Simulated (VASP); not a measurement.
# Ba (Cmmm) in VASP: a series of runs, part 2 of 2

VASP 6.6.1. The steps go on from the part before.

## Step 3: Single point, PBEsol (54.84 Å³/atom)

This run uses another cell than the first one, of 54.84 Å³/atom.

The input, INCAR:

```
SYSTEM = Ba
PREC = Accurate
ENCUT = 520
EDIFF = 1E-6
ISMEAR = 0
SIGMA = 0.1
LREAL = .False.
LASPH = .True.
NELM = 80
ALGO = Fast
ISIF = 2
LWAVE = .False.
LCHARG = .False.
GGA = PS
NBANDS = 11
```

The input, KPOINTS:

```
Automatic mesh
0
Gamma
  12 12 12
  0 0 0
```

The input, POSCAR:

```
Ba
1.0
    2.0451669931     -3.5483847615      0.0000000000
    2.0451669931      3.5483847615      0.0000000000
    0.0000000000      0.0000000000      3.7784250638
Ba
1
Direct
    0.0000000000      0.0000000000      0.0000000000
```

Potentials or basis: VASP PAW PBE potentials, release 64 (Ba_sv).

Command:

```
$ cat potpaw_PBE.64/Ba_sv/POTCAR > POTCAR
$ mpirun -np 1 vasp_std > vasp.out
```

OUTCAR:

```text
SYSTEM = Ba
   PREC = Accurate
   ENCUT = 520
   EDIFF = 1E-6
   ISMEAR = 0
   LREAL = .False.
   LASPH = .True.
   NELM = 80
   ISIF = 2
   GGA = PS

 ion  position               nearest neighbor table
   1  0.000  0.000  0.000-

  LATTYP: Found a base centered orthorhombic cell.
 ALAT       =     4.0903339862
 B/A-ratio  =     1.7350097931
 C/A-ratio  =     0.9237448767

  Lattice vectors:

 A1 = (   2.0451669931,  -3.5483847615,   0.0000000000)
 A2 = (   2.0451669931,   3.5483847615,   0.0000000000)
 A3 = (   0.0000000000,   0.0000000000,   3.7784250638)

Analysis of symmetry for initial positions (statically):
=====================================================================
 Subroutine PRICEL returns:
 Original cell was already a primitive cell.

 Routine SETGRP: Setting up the symmetry group for a
 base centered orthorhombic supercell.

 Subroutine GETGRP returns: Found  8 space group operations
 (whereof  8 operations were pure point group operations)
 out of a pool of  8 trial point group operations.

The static configuration has the point symmetry D_2h.

Analysis of symmetry for dynamics (positions and initial velocities):
=====================================================================
 Subroutine PRICEL returns:
 Original cell was already a primitive cell.

 Routine SETGRP: Setting up the symmetry group for a
 base centered orthorhombic supercell.

 Subroutine GETGRP returns: Found  8 space group operations
 (whereof  8 operations were pure point group operations)
 out of a pool of  8 trial point group operations.

The dynamic configuration has the point symmetry D_2h.

 Subroutine INISYM returns: Found  8 space group operations
 (whereof  8 operations are pure point group operations),
 and found     1 'primitive' translations

----------------------------------------------------------------------------------------

                                     Primitive cell

  volume of cell :      54.8404

  direct lattice vectors                    reciprocal lattice vectors
     2.045166993 -3.548384761  0.000000000     0.244478814 -0.140909184  0.000000000
     2.045166993  3.548384761  0.000000000     0.244478814  0.140909184  0.000000000
     0.000000000  0.000000000  3.778425064     0.000000000  0.000000000  0.264660535

  length of vectors
     4.095575960  4.095575960  3.778425064     0.282179532  0.282179532  0.264660535

  position of ions in fractional coordinates (direct lattice)
     0.000000000  0.000000000  0.000000000

  ion indices of the primitive-cell ions
   primitive index   ion index
                 1           1

----------------------------------------------------------------------------------------

 KPOINTS: Automatic mesh

Automatic generation of k-mesh.
 Grid dimensions read from file:
 generate k-points for:   12   12   12

 Generating k-lattice:

  Cartesian coordinates                     Fractional coordinates (reciprocal lattice)
     0.020373234 -0.011742432  0.000000000     0.083333333  0.000000000  0.000000000
     0.020373234  0.011742432  0.000000000     0.000000000  0.083333333  0.000000000
     0.000000000  0.000000000  0.022055045     0.000000000  0.000000000  0.083333333

  Length of vectors
     0.023514961  0.023514961  0.022055045

  Shift w.r.t. Gamma in fractional coordinates (k-lattice)
     0.000000000  0.000000000  0.000000000

 Subroutine IBZKPT returns following result:
 ===========================================

 Found    301 irreducible k-points:

 Following reciprocal coordinates:
            Coordinates               Weight
  0.000000  0.000000  0.000000      1.000000
  0.083333  0.000000  0.000000      4.000000
  0.166667  0.000000  0.000000      4.000000
  0.250000  0.000000  0.000000      4.000000
  0.333333  0.000000  0.000000      4.000000
  0.416667  0.000000  0.000000      4.000000
[... 16 lines left out ...]
  0.500000  0.166667  0.000000      4.000000
 -0.416667  0.166667  0.000000      4.000000
 [... further k-points ...]
   k-points           NKPTS =    301   k-points in BZ     NKDIM =    301   number of bands    NBANDS=     11
   number of dos      NEDOS =    301   number of ions     NIONS =      1
   total plane-waves  NPLWV =  25200
   dimension x,y,z NGX =    30 NGY =   30 NGZ =   28
   dimension x,y,z NGXF=    60 NGYF=   60 NGZF=   56
   ions per type =               1
   NGX,Y,Z   is equivalent  to a cutoff of  12.18, 12.18, 12.32 a.u.
   NGXF,Y,Z  is equivalent  to a cutoff of  24.35, 24.35, 24.64 a.u.
 SYSTEM =  Ba
   PREC   = accura    normal or accurate (medium, high low for compatibility)
   ISTART =      0    job   : 0-new  1-cont  2-samecut
   ICHARG =      2    charge: 1-file 2-atom 10-const
   ISPIN  =      1    spin polarized calculation?
   LNONCOLLINEAR =      F non collinear calculations
   LSORBIT =      F    spin-orbit coupling
   LASPH  =      T    aspherical Exc in radial PAW
   ENCUT  =  520.0 eV  38.22 Ry    6.18 a.u.   7.62  7.62  7.03*2*pi/ulx,y,z
   NELM   =     80;   NELMIN=  2; NELMDL= -5     # of ELM steps
   EDIFF  = 0.1E-05   stopping-criterion for ELM
   LREAL  =      F    real-space projection
   EDIFFG = 0.1E-04   stopping-criterion for IOM
   NSW    =      0    number of steps for IOM
   IBRION =     -1    ionic relax: 0-MD 1-quasi-New 2-CG
   NFREE  =      0    steps in history (QN), initial steepest desc. (CG)
   ISIF   =      2    stress and relaxation
   ISYM   =      2    0-nonsym 1-usesym 2-fastsym
   POTIM  = 0.5000    time-step for ionic-motion
   TEBEG  =    0.0;   TEEND  =   0.0 temperature during run
   PSTRESS=    0.0 pullay stress
   NELECT =      10.0000    total number of electrons
   NUPDOWN=      -1.0000    fix difference up-down
   EMIN   =  10.00;   EMAX   =-10.00  energy-range for DOS
   EFERMI =   0.00;   METHOD = LEGACY
   ISMEAR =     0;   SIGMA  =   0.10  broadening in eV -4-tet -1-fermi 0-gaus
   EFERMI_NEDOS =   21; number of points for ismear=-14 and -15
   IALGO  =     68    algorithm
   IMIX   =      4    mixing-type and parameters
     AMIX     =   0.40;   BMIX     =  1.00
     AMIX_MAG =   1.60;   BMIX_MAG =  1.00
  volume/ion in A,a.u.               =      54.84       370.08
  Fermi-wavevector in a.u.,A,eV,Ry     =   0.928342  1.754312 11.725761  0.861819
  Thomas-Fermi vector in A             =   2.054508
   LORBIT       =      0    0 simple, 1 ext, 2 COOP (PROOUT), +10 PAW based schemes
   GGA     = PS    functional components
   LHFCALC =     F    Hartree Fock is set to
   AEXX    =    0.0000 exact exchange contribution
   IVDW    =     0    specifies the selected vdW correction
   LEPSILON=     F    determine dielectric tensor
   LRPA    =     F    only Hartree local field effects (RPA)
 non-spin polarized calculation
 RMM-DIIS sequential band-by-band and
 Gauss-broadening in eV      SIGMA  =   0.10
  energy-cutoff  :      520.00
  volume of cell :       54.84
 maximum number of plane-waves:      1494
   NGX = 15   NGY = 15   NGZ = 15

 number of electron      10.0000000 magnetization

 Free energy of the ion-electron system (eV)
  ---------------------------------------------------
  ext. energy  EPLUGINS =         0.00000000
  ---------------------------------------------------
  free energy    TOTEN  =        -1.97426314 eV

  energy without entropy =       -1.96920125  energy(sigma->0) =       -1.97173219

 E-fermi :   2.0599     XC(G=0):  -7.9639

 val. band max:        2.0548637321   @ k =   0.4167   0.1667   0.2500
 cond. band min:       2.0773407225   @ k =   0.5000   0.0000   0.4167
 fundamental gap:      0.0224769904
 Fermi energy:         2.0599464699

 k-point     1 :       0.0000    0.0000    0.0000
  band No.  band energies     occupation
      1     -26.8716      2.00000
      2     -11.6556      2.00000
      3     -11.6540      2.00000
      4     -11.5677      2.00000
      5      -0.7328      2.00000
      6       2.0229      1.39986
      7       3.8492      0.00000
      8       3.8712      0.00000
      9       7.5778      0.00000
     10       7.5823      0.00000
     11       8.4579      0.00000

 k-point     2 :       0.0833    0.0000    0.0000
  band No.  band energies     occupation
      1     -26.8662      2.00000
      2     -11.7128      2.00000
      3     -11.6678      2.00000
      4     -11.5618      2.00000
      5      -0.5892      2.00000
      6       2.0888      0.68372
      7       3.6408      0.00000
      8       3.9978      0.00000
      9       7.2507      0.00000
     10       7.5376      0.00000
     11       8.8999      0.00000
[... 295 lines left out ...]
 k-point    24 :      -0.4167    0.1667    0.0000
  band No.  band energies     occupation
      1     -26.8040      2.00000
      2     -12.2553      2.00000
      3     -11.8905      2.00000
      4     -11.4930      2.00000
      5       1.1886      2.00000
      6       2.3368      0.00009
      7       2.9112      0.00000
      8       5.5642      0.00000
      9       6.2947      0.00000
     10       6.7703      0.00000
     11       8.9344      0.00000

 [... further k-points ...]
[... 5 lines left out ...]
  --------------------------------------------------------------------------------------
  -------------------------------------------------------------------------------------
  Total        0.1289164      0.1176637      0.1759272      0.0000000      0.0000000      0.0000000
  in kB        3.7663319      3.4375790      5.1397665      0.0000000      0.0000000      0.0000000
  external PRESSURE =       4.1145592 kB  Pullay stress =       0.0000000 kB

 VOLUME and BASIS-vectors are now :
 -----------------------------------------------------------------------------
  energy-cutoff  :      520.00
  volume of cell :       54.84
      direct lattice vectors                 reciprocal lattice vectors
     2.045166993 -3.548384761  0.000000000     0.244478814 -0.140909184  0.000000000
     2.045166993  3.548384761  0.000000000     0.244478814  0.140909184  0.000000000
     0.000000000  0.000000000  3.778425064     0.000000000  0.000000000  0.264660535

 POSITION                                       TOTAL-FORCE (eV/Angst)
 -----------------------------------------------------------------------------------
      0.00000      0.00000      0.00000         0.000000      0.000000      0.000000
 -----------------------------------------------------------------------------------
    total drift:                                0.000000     -0.000000     -0.000000

  FREE ENERGIE OF THE ION-ELECTRON SYSTEM (eV)
  ---------------------------------------------------
  free  energy   TOTEN  =        -1.9742631366 eV

  energy  without entropy=       -1.9692012511  energy(sigma->0) =       -1.97173219
```

Run time: 3.4 min. Hardware: 1 thread of Intel Xeon 8259CL, shared host; peak memory 0.3 GiB.

What came out:

```
Free energy            : -1.9743 eV
Pressure               : 0.4 GPa
Band gap on the k mesh : zero (bands 5 and 6 overlap by 0.79 eV)
```

Levels at points of the mesh, in eV from the Fermi level:
| k point | band 3 | band 4 | band 5 | band 6 | band 7 | band 8 |
| --- | --- | --- | --- | --- | --- | --- |
| (0.00, 0.00, 0.00) | -13.71 | -13.63 | -2.79 | -0.04 | 1.79 | 1.81 |
| (0.50, 0.00, 0.00) | -13.90 | -13.54 | -1.07 | 0.42 | 1.41 | 3.08 |
| (0.50, 0.50, 0.00) | -13.89 | -13.54 | -1.07 | 0.42 | 1.40 | 3.09 |
| (0.00, 0.00, 0.50) | -13.61 | -13.61 | -0.81 | 0.95 | 2.44 | 2.46 |
| (0.50, 0.00, 0.50) | -14.34 | -13.79 | -1.09 | 0.12 | 2.00 | 3.77 |
| (0.50, 0.50, 0.50) | -14.34 | -13.78 | -1.09 | 0.12 | 2.02 | 3.76 |

Caveat: the PAW data sets were made with another functional, which shifts forces and pressure a little; spin-orbit coupling is left out, which moves the levels of the heavy elements.

## Step 4: Single point, PBEsol

This run uses another cell than the first one, of 56.54 Å³/atom.

The input, INCAR:

```
ALGO = Fast
EDIFF = 1E-7
ENCUT = 520
GGA = PS
ISIF = 2
ISMEAR = 0
LASPH = True
LCHARG = False
LREAL = False
LWAVE = False
NBANDS = 11
NELM = 60
PREC = Accurate
SIGMA = 0.1
```

The input, KPOINTS:

```
k-points
0
Gamma
  12 12 12
```

The input, POSCAR:

```
Ba
1.0
    2.0660374855     -3.5845952703      0.0000000000
    2.0660374855      3.5845952703      0.0000000000
    0.0000000000      0.0000000000      3.8169830847
Ba
1
Direct
    0.0000000000      0.0000000000      0.0000000000
```

Potentials or basis: VASP PAW PBE potentials, release 64 (Ba_sv).

Command:

```
$ cat potpaw_PBE.64/Ba_sv/POTCAR > POTCAR
$ mpirun -np 1 vasp_std > vasp.out
```

OUTCAR:

```text
EDIFF = 1E-7
   ENCUT = 520
   GGA = PS
   ISIF = 2
   ISMEAR = 0
   LASPH = True
   LREAL = False
   NELM = 60
   PREC = Accurate

 ion  position               nearest neighbor table
   1  0.000  0.000  0.000-

  LATTYP: Found a base centered orthorhombic cell.
 ALAT       =     4.1320749710
 B/A-ratio  =     1.7350097931
 C/A-ratio  =     0.9237448767

  Lattice vectors:

 A1 = (   2.0660374855,  -3.5845952703,   0.0000000000)
 A2 = (   2.0660374855,   3.5845952703,   0.0000000000)
 A3 = (   0.0000000000,   0.0000000000,   3.8169830847)

Analysis of symmetry for initial positions (statically):
=====================================================================
 Subroutine PRICEL returns:
 Original cell was already a primitive cell.

 Routine SETGRP: Setting up the symmetry group for a
 base centered orthorhombic supercell.

 Subroutine GETGRP returns: Found  8 space group operations
 (whereof  8 operations were pure point group operations)
 out of a pool of  8 trial point group operations.

The static configuration has the point symmetry D_2h.

Analysis of symmetry for dynamics (positions and initial velocities):
[... 158 lines left out ...]
 E-fermi :   1.9469     XC(G=0):  -7.8589

 val. band max:        1.9405636052   @ k =   0.4167  -0.0000   0.2500
 cond. band min:       1.9481406925   @ k =   0.4167   0.4167   0.2500
 fundamental gap:      0.0075770872
 Fermi energy:         1.9468710354

 k-point     1 :       0.0000    0.0000    0.0000
  band No.  band energies     occupation
      1     -27.0167      2.00000
      2     -11.8315      2.00000
      3     -11.8301      2.00000
      4     -11.7484      2.00000
      5      -0.8394      2.00000
      6       1.9338      1.14625
      7       3.7098      0.00000
      8       3.7311      0.00000
      9       7.3025      0.00000
     10       7.3068      0.00000
     11       8.2753      0.00000
[... 309 lines left out ...]
 k-point    24 :      -0.4167    0.1667    0.0000
  band No.  band energies     occupation
      1     -26.9570      2.00000
      2     -12.3791      2.00000
      3     -12.0459      2.00000
      4     -11.6806      2.00000
      5       1.0416      2.00000
      6       2.2258      0.00008
      7       2.7706      0.00000
      8       5.3713      0.00000
      9       6.0680      0.00000
     10       6.5319      0.00000
     11       8.6163      0.00000

 [... further k-points ...]
[... 5 lines left out ...]
  --------------------------------------------------------------------------------------
  -------------------------------------------------------------------------------------
  Total        0.0357071      0.0246758      0.0742819     -0.0000000      0.0000000      0.0000000
  in kB        1.0118964      0.6992822      2.1050628     -0.0000000      0.0000000      0.0000000
  external PRESSURE =       1.2720805 kB  Pullay stress =       0.0000000 kB

 VOLUME and BASIS-vectors are now :
 -----------------------------------------------------------------------------
  energy-cutoff  :      520.00
  volume of cell :       56.54
      direct lattice vectors                 reciprocal lattice vectors
     2.066037485 -3.584595270  0.000000000     0.242009162 -0.139485761  0.000000000
     2.066037485  3.584595270  0.000000000     0.242009162  0.139485761  0.000000000
     0.000000000  0.000000000  3.816983085     0.000000000  0.000000000  0.261987014

 POSITION                                       TOTAL-FORCE (eV/Angst)
 -----------------------------------------------------------------------------------
      0.00000      0.00000      0.00000        -0.000000      0.000000      0.000000
 -----------------------------------------------------------------------------------
    total drift:                                0.000000     -0.000000     -0.000000

  FREE ENERGIE OF THE ION-ELECTRON SYSTEM (eV)
  ---------------------------------------------------
  free  energy   TOTEN  =        -1.9771034136 eV

  energy  without entropy=       -1.9719211206  energy(sigma->0) =       -1.97451227
```

stdout:

```text
POSCAR found type information on POSCAR Ba
 POSCAR found :  1 types and       1 ions
 scaLAPACK will be used
 -----------------------------------------------------------------------------
|                                                                             |
|                                                                             |
|     You enforced a specific xc type in the INCAR file but a different       |
|     I HOPE YOU KNOW WHAT YOU ARE DOING!                                     |
|                                                                             |
 -----------------------------------------------------------------------------

 LDA part: xc-table for (Slater+PW92), standard interpolation
 POSCAR, INCAR and KPOINTS ok, starting setup
 FFT: planning ... GRIDC
 FFT: planning ... GRID_SOFT
 FFT: planning ... GRID
 WAVECAR not read
 entering main loop
WARNING in EDDRMM: call to ZHEGV failed, returncode =   6  3      5
WARNING in EDDRMM: call to ZHEGV failed, returncode =   8  4      5
WARNING in EDDRMM: call to ZHEGV failed, returncode =   6  3      7
WARNING in EDDRMM: call to ZHEGV failed, returncode =   6  3     10
```

Wall time 3.5 min (1 thread of Intel Xeon 8259CL, shared host); peak memory 0.31 GiB.

Results:

```
Free energy            : -1.9771 eV
Pressure               : 0.1 GPa
Band gap on the k mesh : zero (bands 5 and 6 overlap by 0.71 eV)
```

Levels at points of the mesh, in eV from the Fermi level:
```csv
k point,band 3,band 4,band 5,band 6,band 7,band 8
"(0.00, 0.00, 0.00)",-13.78,-13.70,-2.79,-0.01,1.76,1.78
"(0.50, 0.00, 0.00)",-13.94,-13.61,-1.05,0.41,1.31,3.02
"(0.50, 0.50, 0.00)",-13.94,-13.61,-1.05,0.41,1.30,3.02
"(0.00, 0.00, 0.50)",-13.69,-13.68,-0.84,0.88,2.39,2.41
"(0.50, 0.00, 0.50)",-14.35,-13.84,-1.03,0.12,1.97,3.67
"(0.50, 0.50, 0.50)",-14.35,-13.84,-1.03,0.12,1.99,3.67
```

Caveat: the PAW data sets were made with another functional, which shifts forces and pressure a little; spin-orbit coupling is left out, which moves the levels of the heavy elements.

## Step 5: The runs side by side

| cell | further INCAR settings | gap on the mesh (eV) | pressure (GPa) |
| --- | --- | --- | --- |
| a = 4.053, b = 4.053, c = 3.739 Å, angles 90.0, 90.0, 120.1°, 1 atom | ALGO = Fast; EDIFF = 1e-06; NBANDS = 11 | none | 0.7 |
| a = 4.096, b = 4.096, c = 3.778 Å, angles 90.0, 90.0, 120.1°, 1 atom | ALGO = Fast; EDIFF = 1e-06; NBANDS = 11 | none | 0.4 |
| a = 4.137, b = 4.137, c = 3.817 Å, angles 90.0, 90.0, 120.1°, 1 atom | ALGO = Fast; EDIFF = 1e-07; NBANDS = 11 | none | 0.1 |

Alike in all rows: task single point; level PBEsol; potentials or basis VASP PAW PBE potentials, release 64 (Ba_sv); no spin polarisation; k mesh 12 × 12 × 12; cutoff (eV) 520; smearing gaussian 0.1 eV.

Caveats: the PAW data sets were made with another functional, which shifts forces and pressure a little; spin-orbit coupling is left out, which moves the levels of the heavy elements.

Total energies depend on the potentials used, so only differences within one code and one set of settings carry meaning.

The gap in the log of VASP goes by the Fermi energy; the results here count the filled bands.